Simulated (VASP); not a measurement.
A run of VASP 6.6.1:

The input POSCAR:

```
ZrO2
1.0
    0.0000000000      2.6210595283      2.5447179886
    2.6210595283      0.0000000000      2.5447179886
    2.6210595283      2.6210595283      0.0000000000
Zr O
1 2
Direct
    0.0000000000      0.0000000000      0.0000000000
    0.2500000000      0.2500000000      0.2500000000
    0.7500000000      0.7500000000      0.7500000000
```

File INCAR.step1:

```
SYSTEM = ZrO2
PREC = Accurate
ENCUT = 660
ISMEAR = 0
SIGMA = 0.05
LREAL = .FALSE.
LASPH = .TRUE.
NELM = 120
NBANDS = 19
GGA = PE
ALGO = Normal
EDIFF = 1E-5
LWAVE = .TRUE.
LCHARG = .FALSE.
GGA_COMPAT = .FALSE.
```

Contents of INCAR.step2:

```
SYSTEM = ZrO2
PREC = Accurate
ENCUT = 660
EDIFF = 1E-6
ISMEAR = 0
SIGMA = 0.05
LREAL = .FALSE.
LASPH = .TRUE.
NELM = 120
ALGO = Normal
ISIF = 2
LWAVE = .FALSE.
LCHARG = .FALSE.
METAGGA = R2SCAN
LMIXTAU = .TRUE.
NBANDS = 19
ISTART = 1
GGA_COMPAT = .FALSE.
```

Contents of KPOINTS:

```
regular mesh
0
G
  8 8 8
  0 0 0
```

Potentials or basis: VASP PAW PBE potentials, release 64 (Zr_sv, O).

The run is started by

```sh
$ cat potpaw_PBE.64/Zr_sv/POTCAR potpaw_PBE.64/O/POTCAR > POTCAR
$ cp INCAR.step1 INCAR
$ mpirun -np 1 vasp_std > vasp.out
$ cp INCAR.step2 INCAR
$ mpirun -np 1 vasp_std > vasp.out
```

Hardware: 1 thread of AMD EPYC 7R13 Processor (Zen 3) (shared host).

Estimate the wall time of this run.

Wall time 3.1 min on 1 thread of AMD EPYC 7R13 Processor (Zen 3), on a shared host, peak memory 0.19 GiB. Counts: k points 59.
